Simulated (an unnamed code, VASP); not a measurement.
## Two plane-wave programs on Ir

INCAR

```
SYSTEM = Ir
ALGO = Normal ; EDIFF = 1E-7
ENCUT = 520 ; GGA = PE
ISIF = 2 ; ISMEAR = 0
LASPH = .TRUE. ; LCHARG = .FALSE.
LREAL = .FALSE. ; LWAVE = .FALSE.
NBANDS = 16 ; NELM = 100
PREC = Accurate ; SIGMA = 0.1
```

File KPOINTS:

```
k-points
0
G
  6 6 4
  0 0 0
```

POSCAR

```
Ir
1.0
    2.7470591774      0.0000000000      0.0000000000
   -1.3735295887      2.3790230333      0.0000000000
    0.0000000000      0.0000000000      4.4499370149
Ir
2
Direct
    0.3333333333      0.6666666667      0.2500000000
    0.6666666667      0.3333333333      0.7500000000
```

Input for the unnamed code:

```yaml
crystal:
  lattice:
    - [2.7470591774, 0.0, 0.0]
    - [-1.3735295887, 2.3790230333, 0.0]
    - [0.0, 0.0, 4.4499370149]
  atoms:
    - { symbol: Ir, position: [0.3333333333, 0.6666666667, 0.25] }
    - { symbol: Ir, position: [0.6666666667, 0.3333333333, 0.75] }
basis:
  ecutwfc: 420
kpoints:
  mp_grid: { grid: [6, 6, 4] }
hamiltonian:
  xc: pbe
scf:
  occupations: { method: gaussian, width: 0.1 }
  lower_state_search: "off"
output:
  forces: true
  stress: true
  eigenvalues: true
```

Change from the starting cell: the structure that the rattled cell fell into.

Alike in both runs: task single point; functional PBE; k mesh 6 × 6 × 4; occupations gaussian, width 0.1 eV; no spin polarisation.

|  | VASP | unnamed code |
| --- | --- | --- |
| version | VASP 6.6.1 | unnamed code |
| potentials or method | VASP PAW PBE potentials, release 64 (Ir) | scalar-relativistic, plane waves, PAW |
| plane-wave cutoff (eV) | 520 | 420 |
| valence electrons in the cell | 18 | 34 |

```csv
,VASP,unnamed code,unnamed code less VASP
gap on the k mesh at the Fermi level (eV),none,none,-
pressure (GPa),1.0,0.5,-0.51
"traceless stress, the component that is largest in VASP (GPa)",-3.84,-3.87,-0.034
```

A gap of «none» marks a metal or a gap that the smearing closes. With one functional, cell and mesh, what is left measures potentials, basis and numerics. VASP's potentials hold 18 valence electrons a cell and the unnamed code's 34, so a difference there can come from the potentials and not from the codes.

The k mesh is coarse, so the values compare programs but aren't converged. Neither program's run includes spin-orbit coupling.

How long it took:

- unnamed code: 1.8 s of wall time on 1 thread of an Intel Xeon at 2.5 GHz (Skylake/Cascade Lake), started by `dft run input.yaml --threads 1 --pin off --max-ram 2560MiB --backend cpu --events-out ev --progress --plain --runs-dir out`.

Each run was timed once on a shared host, so it is rough. A run may also have computed things that aren't shown. The unnamed code was a development build. These times show the scale of the cost.
